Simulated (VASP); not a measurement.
# K2Nb2O (P-3m1) in VASP: relaxation of cell and atoms with PBE

Aim: the relaxation of cell and atoms of K2Nb2O with PBE.

All numbers are computed with VASP 6.6.1; they aren't measurements. Logs are shortened: lines on timing, memory, paths and dates and some standing lists are left out, and cuts for length are marked.

**1. The cell of the first run**

The structure is trigonal, space group P-3m1 (No. 164). Conventional cell: a = 4.582 Å, b = 4.582 Å, c = 7.071 Å, α = 90.00°, β = 90.00°, γ = 120.00°. Within 3.6 Å of K (site symmetry 3m) lie 4 Nb at 2.73 to 2.74 Å and 3 O at 3.22 Å. Nb (site symmetry 3m) has 4 K at 2.73 to 2.74 Å and 3 Nb at 3.36 Å and 3 O at 3.64 Å within 3.7 Å. O (site symmetry -3m) has 6 K at 3.22 Å and 6 Nb at 3.64 Å within 4.2 Å.

The cell was generated, and may not be a known phase.

**2. Relaxation of cell and atoms, PBE, collinear spin, zero start**

Contents of INCAR:

```
SYSTEM = K2Nb2O
  PREC = Accurate
  ENCUT = 600
  EDIFF = 1E-6
  ISMEAR = 0
  SIGMA = 0.1
  LREAL = .False.
  LASPH = .True.
  NELM = 150
  ALGO = Normal
  ISIF = 3
  LWAVE = .False.
  LCHARG = .False.
  ISPIN = 2
  MAGMOM = 0 0 0 0 0
  LORBIT = 11
  LMAXMIX = 4
  GGA = PE
  IBRION = 2
  NSW = 90
  EDIFFG = -0.04
```

Contents of KPOINTS:

```
regular mesh
0
Gamma
  6 6 4
  0 0 0
```

Contents of POSCAR:

```
K2Nb2O
1.0
    4.5818875300      0.0000000000      0.0000000000
   -2.2909437700      3.9680310000      0.0000000000
    0.0000000000      0.0000000000      7.0705683000
K Nb O
2 2 1
Direct
    0.6666666700      0.3333333300      0.7413680000
    0.3333333300      0.6666666700      0.2586320000
    0.6666666700      0.3333333300      0.3533169900
    0.3333333300      0.6666666700      0.6466830100
    0.0000000000      0.0000000000      0.0000000000
```

Potentials or basis: VASP PAW PBE potentials, release 64 (K_sv, Nb_sv, O).

Command:

```bash
> cat potpaw_PBE.64/K_sv/POTCAR potpaw_PBE.64/Nb_sv/POTCAR potpaw_PBE.64/O/POTCAR > POTCAR
> mpirun -np 1 vasp_std > vasp.out
```

OUTCAR:

```text
SYSTEM = K2Nb2O
   PREC = Accurate
   ENCUT = 600
   EDIFF = 1E-6
   ISMEAR = 0
   LREAL = .False.
   LASPH = .True.
   NELM = 150
   ISIF = 3
   ISPIN = 2
   LORBIT = 11
   GGA = PE
   IBRION = 2
   NSW = 90
   EDIFFG = -0.04

 ion  position               nearest neighbor table
   1  0.667  0.333  0.741-   4 2.73   4 2.73   4 2.73   3 2.74
   2  0.333  0.667  0.259-   3 2.73   3 2.73   3 2.73   4 2.74
   3  0.667  0.333  0.353-   2 2.73   2 2.73   2 2.73   1 2.74
   4  0.333  0.667  0.647-   1 2.73   1 2.73   1 2.73   2 2.74
   5  0.000  0.000  0.000-

  LATTYP: Found a hexagonal cell.
 ALAT       =     4.5818875300
 C/A-ratio  =     1.5431562328

  Lattice vectors:

 A1 = (   4.5818875300,   0.0000000000,   0.0000000000)
 A2 = (  -2.2909437700,   3.9680310000,   0.0000000000)
 A3 = (   0.0000000000,   0.0000000000,   7.0705683000)

Analysis of symmetry for initial positions (statically):
=====================================================================
 Subroutine PRICEL returns:
 Original cell was already a primitive cell.

 Routine SETGRP: Setting up the symmetry group for a
 hexagonal supercell.

 Subroutine GETGRP returns: Found 12 space group operations
 (whereof 12 operations were pure point group operations)
 out of a pool of 24 trial point group operations.

The static configuration has the point symmetry D_3d.

Analysis of symmetry for dynamics (positions and initial velocities):
=====================================================================
 Subroutine PRICEL returns:
 Original cell was already a primitive cell.

 Routine SETGRP: Setting up the symmetry group for a
 hexagonal supercell.

 Subroutine GETGRP returns: Found 12 space group operations
 (whereof 12 operations were pure point group operations)
 out of a pool of 24 trial point group operations.

The dynamic configuration has the point symmetry D_3d.

Analysis of structural, dynamic, and magnetic symmetry:
=====================================================================
 Subroutine PRICEL returns:
 Original cell was already a primitive cell.

 Routine SETGRP: Setting up the symmetry group for a
 hexagonal supercell.

 Subroutine GETGRP returns: Found 12 space group operations
 (whereof 12 operations were pure point group operations)
 out of a pool of 24 trial point group operations.

The overall configuration has the point symmetry D_3d.

 Subroutine INISYM returns: Found 12 space group operations
 (whereof 12 operations are pure point group operations),
 and found     1 'primitive' translations

----------------------------------------------------------------------------------------

                                     Primitive cell

  volume of cell :     128.5505

  direct lattice vectors                    reciprocal lattice vectors
     4.581887530  0.000000000  0.000000000     0.218250665  0.126007080  0.000000000
    -2.290943770  3.968031000  0.000000000     0.000000000  0.252014160  0.000000000
     0.000000000  0.000000000  7.070568300     0.000000000  0.000000000  0.141431347

  length of vectors
     4.581887530  4.581887534  7.070568300     0.252014160  0.252014160  0.141431347

  position of ions in fractional coordinates (direct lattice)
     0.666666670  0.333333330  0.741368000
     0.333333330  0.666666670  0.258632000
     0.666666670  0.333333330  0.353316990
     0.333333330  0.666666670  0.646683010
     0.000000000  0.000000000  0.000000000

  ion indices of the primitive-cell ions
   primitive index   ion index
                 1           1
                 2           2
                 3           3
                 4           4
                 5           5

----------------------------------------------------------------------------------------

 KPOINTS: regular mesh

Automatic generation of k-mesh.
 Grid dimensions read from file:
 generate k-points for:    6    6    4

 Generating k-lattice:

  Cartesian coordinates                     Fractional coordinates (reciprocal lattice)
     0.036375111  0.021001180  0.000000000     0.166666667  0.000000000  0.000000000
     0.000000000  0.042002360  0.000000000     0.000000000  0.166666667  0.000000000
     0.000000000  0.000000000  0.035357837     0.000000000  0.000000000  0.250000000

  Length of vectors
     0.042002360  0.042002360  0.035357837

  Shift w.r.t. Gamma in fractional coordinates (k-lattice)
     0.000000000  0.000000000  0.000000000

 Subroutine IBZKPT returns following result:
 ===========================================

 Found     24 irreducible k-points:

 Following reciprocal coordinates:
            Coordinates               Weight
  0.000000  0.000000  0.000000      1.000000
  0.166667  0.000000  0.000000      6.000000
  0.333333  0.000000  0.000000      6.000000
  0.500000  0.000000  0.000000      3.000000
  0.166667  0.166667  0.000000      6.000000
  0.333333  0.166667  0.000000     12.000000
[... 16 lines left out ...]
  0.333333  0.166667  0.500000     12.000000
  0.333333  0.333333  0.500000      2.000000
   k-points           NKPTS =     24   k-points in BZ     NKDIM =     24   number of bands    NBANDS=     30
   number of dos      NEDOS =    301   number of ions     NIONS =      5
   total plane-waves  NPLWV =  89600
   dimension x,y,z NGX =    40 NGY =   40 NGZ =   56
   dimension x,y,z NGXF=    80 NGYF=   80 NGZF=  112
   ions per type =               2   2   1
   NGX,Y,Z   is equivalent  to a cutoff of  14.51, 14.51, 13.17 a.u.
   NGXF,Y,Z  is equivalent  to a cutoff of  29.03, 29.03, 26.33 a.u.
 SYSTEM =  K2Nb2O
   PREC   = accura    normal or accurate (medium, high low for compatibility)
   ISTART =      0    job   : 0-new  1-cont  2-samecut
   ICHARG =      2    charge: 1-file 2-atom 10-const
   ISPIN  =      2    spin polarized calculation?
   LNONCOLLINEAR =      F non collinear calculations
   LSORBIT =      F    spin-orbit coupling
   LASPH  =      T    aspherical Exc in radial PAW
   ENCUT  =  600.0 eV  44.10 Ry    6.64 a.u.   9.15  9.15 14.12*2*pi/ulx,y,z
   NELM   =    150;   NELMIN=  2; NELMDL= -5     # of ELM steps
   EDIFF  = 0.1E-05   stopping-criterion for ELM
   LREAL  =      F    real-space projection
   EDIFFG = -.4E-01   stopping-criterion for IOM
   NSW    =     90    number of steps for IOM
   IBRION =      2    ionic relax: 0-MD 1-quasi-New 2-CG
   NFREE  =      1    steps in history (QN), initial steepest desc. (CG)
   ISIF   =      3    stress and relaxation
   ISYM   =      2    0-nonsym 1-usesym 2-fastsym
   POTIM  = 0.5000    time-step for ionic-motion
   TEBEG  =    0.0;   TEEND  =   0.0 temperature during run
   PSTRESS=    0.0 pullay stress
   NELECT =      50.0000    total number of electrons
   NUPDOWN=      -1.0000    fix difference up-down
   EMIN   =  10.00;   EMAX   =-10.00  energy-range for DOS
   EFERMI =   0.00;   METHOD = LEGACY
   ISMEAR =     0;   SIGMA  =   0.10  broadening in eV -4-tet -1-fermi 0-gaus
   EFERMI_NEDOS =   21; number of points for ismear=-14 and -15
   IALGO  =     38    algorithm
   IMIX   =      4    mixing-type and parameters
     AMIX     =   0.40;   BMIX     =  1.00
     AMIX_MAG =   1.60;   BMIX_MAG =  1.00
  volume/ion in A,a.u.               =      25.71       173.50
  Fermi-wavevector in a.u.,A,eV,Ry     =   1.195016  2.258252 19.429966  1.428062
  Thomas-Fermi vector in A             =   2.330991
   LORBIT       =     11    0 simple, 1 ext, 2 COOP (PROOUT), +10 PAW based schemes
   GGA     = PE    functional components
   LHFCALC =     F    Hartree Fock is set to
   AEXX    =    0.0000 exact exchange contribution
   IVDW    =     0    specifies the selected vdW correction
   LEPSILON=     F    determine dielectric tensor
   LRPA    =     F    only Hartree local field effects (RPA)
 conjugate gradient relaxation of ions
 spin polarized calculation
 Gauss-broadening in eV      SIGMA  =   0.10
  energy-cutoff  :      600.00
  volume of cell :      128.55
 maximum number of plane-waves:      4314
 NGX is ok and might be reduce to    40

--------------------------------------- Ionic step        1  -------------------------------------------

 number of electron      50.0000000 magnetization       0.0000000

 number of electron      50.0000001 magnetization      -3.1921484

 Free energy of the ion-electron system (eV)
  ---------------------------------------------------
  ext. energy  EPLUGINS =         0.00000000
  ---------------------------------------------------
  free energy    TOTEN  =       -15.75250116 eV

  energy without entropy =      -15.70775374  energy(sigma->0) =      -15.73012745

------------------------ aborting loop because EDIFF is reached ----------------------------------------

  FORCE on cell =-STRESS in cart. coord.  units (eV):
  Direction    XX          YY          ZZ          XY          YZ          ZX
  --------------------------------------------------------------------------------------
  -------------------------------------------------------------------------------------
  Total        1.3958709      1.3958709     -1.5307303     -0.0000000      0.0000000     -0.0000000
  in kB       17.3973069     17.3973069    -19.0781145     -0.0000000      0.0000000     -0.0000000
  external PRESSURE =       5.2388331 kB  Pullay stress =       0.0000000 kB
[... 3293 lines left out ...]
     29       8.1815      0.00000
     30       9.2188      0.00000

[... ionic steps 4 to 29 ...]

--------------------------------------- Ionic step       30  -------------------------------------------

 number of electron      49.9999999 magnetization       0.0002583

 number of electron      49.9999999 magnetization      -0.0001105
[... 77 lines left out ...]
--------------------------------------- Ionic step       32  -------------------------------------------

 number of electron      50.0000000 magnetization       0.0007995

 Free energy of the ion-electron system (eV)
  ---------------------------------------------------
  ext. energy  EPLUGINS =         0.00000000
  ---------------------------------------------------
  free energy    TOTEN  =       -26.55897528 eV

  energy without entropy =      -26.53487725  energy(sigma->0) =      -26.54692626

 E-fermi :   3.6521     XC(G=0):  -9.5792

 val. band max:        3.6254797054   @ k =   0.5000   0.0000   0.5000
 cond. band min:       3.6850211400   @ k =   0.0000   0.0000   0.0000
 fundamental gap:      0.0595414346
 Fermi energy:         3.6520610935
[... 1619 lines left out ...]
  FREE ENERGIE OF THE ION-ELECTRON SYSTEM (eV)
  ---------------------------------------------------
  free  energy   TOTEN  =       -26.5589752766 eV

  energy  without entropy=      -26.5348772511  energy(sigma->0) =      -26.54692626

 reached required accuracy - stopping structural energy minimisation

 total charge

# of ion       s       p       d       tot
------------------------------------------
    1        1.982   5.567   0.089   7.637
    2        1.982   5.567   0.089   7.637
    3        2.223   5.938   2.624  10.785
    4        2.223   5.938   2.624  10.785
    5        1.592   3.384   0.000   4.975
--------------------------------------------------
tot         10.001  26.392   5.427  41.819

 magnetization (x)

# of ion       s       p       d       tot
------------------------------------------
    1       -0.000   0.000   0.000   0.000
    2       -0.000   0.000   0.000   0.000
    3       -0.000  -0.000  -0.000  -0.000
    4       -0.000  -0.000  -0.000  -0.000
    5        0.000   0.004   0.000   0.004
--------------------------------------------------
tot          0.000   0.004   0.000   0.004
```

It took 79 min on 1 thread of Intel Xeon 6975P-C (Granite Rapids), shared host; peak memory 0.52 GiB.

Results:

```
Free energy                                           : -26.5590 eV
Relaxed volume                                        : 22.29 Å³/atom
Relaxed cell                                          : a = 3.450 Å, b = 3.450 Å, c = 10.813 Å, α = 90.00°, β = 90.00°, γ = 120.00°
Space group after relaxing (to 0.1 Å)                 : P-3m1 (No. 164)
Energy gained by relaxing                             : 2161.3 meV/atom
Ionic steps                                           : 32
Pressure after relaxing                               : 0.0 GPa
Largest force after relaxing                          : 0.008 eV/Å
Band gap on the k mesh                                : zero (filled and empty bands overlap)
Net moment                                            : 0.00 μB per cell
Valence electrons inside the program's atomic spheres : K 7.64; Nb 10.79; O 4.97
```

Forces on the atoms (eV/Å):
```
K    0.000  0.000 -0.007
K    0.000  0.000  0.007
Nb   0.000  0.000 -0.008
Nb   0.000  0.000  0.008
O    0.000  0.000  0.000
```

The path:
| step | energy change (eV) | largest force (eV/Å) | pressure (GPa) | volume (Å³) |
| --- | --- | --- | --- | --- |
| 1 | 0.0000 | 3.7358 | 0.52 | 128.55 |
| 2 | -1.7341 | 3.4802 | -1.91 | 130.09 |
| 3 | -4.7229 | 1.6873 | -3.26 | 134.34 |
| 4 | -5.0858 | 0.9573 | -3.18 | 135.94 |
| 5 | -6.3775 | 0.0794 | -1.98 | 128.62 |
| 6 | -6.9469 | 0.7147 | 0.98 | 121.29 |
| 7 | -6.9482 | 0.8274 | 1.74 | 120.34 |
| 8 | -7.3107 | 0.9465 | 0.38 | 124.85 |
| 9 | -8.1179 | 0.8883 | -2.49 | 137.70 |
| 10 | -8.5299 | 1.4654 | -9.13 | 160.47 |
| 11 | -8.5507 | 0.4036 | -5.45 | 148.82 |
| 12 | -8.6410 | 0.7437 | -7.46 | 155.03 |
| 13 | -8.7682 | 0.8300 | -7.81 | 154.87 |
| 14 | -9.0524 | 1.4498 | -9.14 | 153.88 |
| 15 | -8.7808 | 3.1267 | -12.99 | 149.82 |
| 16 | -9.0779 | 1.8222 | -9.77 | 153.41 |
| 17 | -9.4923 | 1.5219 | -9.17 | 147.22 |
| 18 | -10.4480 | 0.3294 | -5.77 | 129.35 |
| 19 | -9.7042 | 3.9641 | 15.66 | 96.87 |
| 20 | -10.7089 | 0.6012 | -2.30 | 119.59 |
| 21 | -10.7311 | 1.0095 | -0.55 | 115.97 |
| 22 | -10.7306 | 0.9292 | -0.91 | 116.67 |
| 23 | -10.7572 | 0.6019 | -0.86 | 115.66 |
| 24 | -10.7856 | 0.1825 | -0.79 | 113.21 |
| 25 | -10.7946 | 0.2077 | 0.02 | 112.02 |
| 26 | -10.7967 | 0.2270 | 0.53 | 111.20 |
| 27 | -10.8017 | 0.1690 | 0.33 | 111.32 |
| 28 | -10.8053 | 0.1113 | -0.13 | 111.57 |
| 29 | -10.8053 | 0.0989 | -0.09 | 111.55 |
| 30 | -10.8060 | 0.0446 | 0.03 | 111.43 |
| 31 | -10.8061 | 0.0377 | 0.08 | 111.39 |
| 32 | -10.8065 | 0.0079 | -0.01 | 111.45 |

Final structure:
```
K Nb O
1.0
     3.44989    0.00000    0.00000
    -1.72494    2.98769    0.00000
     0.00000    0.00000   10.81330
K Nb O
2 2 1
Direct
  0.66667 0.33333 0.86451
  0.33333 0.66667 0.13549
  0.66667 0.33333 0.42297
  0.33333 0.66667 0.57703
  0.00000 0.00000 0.00000
```

Caveat: a cell axis changed by over 15 % at a fixed basis, so the end point is rough.

The gap in the log of VASP goes by the Fermi energy; the results here count the filled bands.